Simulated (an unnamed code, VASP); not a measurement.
# KNbO3 in VASP and in the unnamed code

```xyz
5
Lattice="4.0130 0.0000 0.0000 0.0000 4.0130 0.0000 0.0000 0.0000 4.1103" Properties=species:S:1:pos:R:3 pbc="T T T"
K     2.0065    2.0065    2.0550
Nb    0.0000    0.0500    0.0613
O     2.0065    0.0000    4.0040
O     0.0000    2.0065    4.0040
O     0.0000    0.0000    1.9386
```

Alike in both runs: task single point; functional PBE; dispersion D4; k mesh 4 × 4 × 4; occupations gaussian, width 0.1 eV; no spin polarisation.

```csv
,VASP,unnamed code
version,VASP 6.6.1,unnamed code
potentials or method,"VASP PAW PBE potentials, release 64 (K_sv, Nb_sv, O), cutoff 600 eV","scalar-relativistic, plane waves, PAW"
valence electrons in the cell,40,40
```

```csv
,VASP,unnamed code,unnamed code less VASP
gap on the k mesh at the Fermi level (eV),1.63,1.64,+0.017
least direct gap on the mesh (eV),2.48,2.49,+0.012
pressure (GPa),-2.5,-2.3,+0.24
"traceless stress, the component that is largest in VASP (GPa)",-0.39,-0.38,+0.011
rms of the force components (eV/Å),0.145,0.148,+0.0032
```

Atom by atom the forces differ by 0.006 eV/Å (rms over components).

Time and hardware:

|  | VASP | unnamed code |
| --- | --- | --- |
| wall time | not given | 7.9 s |
| run on | 1 core | 1 thread |
| processor | Intel Xeon Platinum 8259CL (Skylake/Cascade Lake) | not recorded |
| launch command | `mpirun -np 1 vasp_std > vasp.out` | `dft run input.yaml --threads 1 --pin off --max-ram 1331MiB --backend cpu --events-out ev --progress --plain --runs-dir out` |

Each run was timed once on a shared host, so it is rough. A time includes anything else that the run computed. The unnamed code was a development build. These times show the scale of the cost.
